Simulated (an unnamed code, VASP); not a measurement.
SnSe2 in VASP and in the unnamed code

```xyz
3
Lattice="3.8110 0.0000 0.0000 -1.9055 3.3004 0.0000 0.0000 0.0000 6.1370" Properties=species:S:1:pos:R:3 pbc="T T T"
Sn    0.0742    0.0742    0.0000
Se   -0.0558    2.1445    1.5342
Se    1.8497    1.0443    4.6027
```

Change from the starting cell: mode 6 (162.7 1/cm) frozen in, largest displacement +0.105 Å.

Alike in both runs: task single point; functional PBE; dispersion D3(BJ); k mesh 12 × 12 × 6; occupations gaussian, width 0.05 eV; no spin polarisation.

|  | VASP | unnamed code |
| --- | --- | --- |
| version | VASP 6.6.1 | unnamed code |
| potentials or method | VASP PAW PBE potentials, release 64 (Sn_d, Se) | scalar-relativistic, plane waves, PAW |
| plane-wave cutoff (eV) | 520 | 420 |
| valence electrons in the cell | 26 | 46 |

|  | VASP | unnamed code | unnamed code less VASP |
| --- | --- | --- | --- |
| gap on the k mesh at the Fermi level (eV) | 0.68 | 0.69 | +0.006 |
| least direct gap on the mesh (eV) | 1.04 | 1.05 | +0.010 |
| pressure (GPa) | 3.9 | 3.8 | -0.08 |
| traceless stress, the component that is largest in VASP (GPa) | 1.22 | 1.21 | -0.008 |
| rms of the force components (eV/Å) | 0.681 | 0.674 | -0.0068 |

Atom by atom the forces differ by 0.008 eV/Å (rms over components). VASP's potentials hold 26 valence electrons a cell and the unnamed code's 46, so a difference there can come from the potentials and not from the codes.

How long it took:

- unnamed code: 46 s of wall time on 2 threads of an Intel Xeon Platinum 8259CL (Skylake/Cascade Lake), started by `dft run input.yaml --threads 2 --pin off --max-ram 5120MiB --backend cpu --events-out ev --progress --plain --runs-dir out`.

Each run was timed once on a host shared with other jobs, which can slow it. A run may also have computed things that aren't shown. The unnamed code was a development build. These times show the scale of the cost.
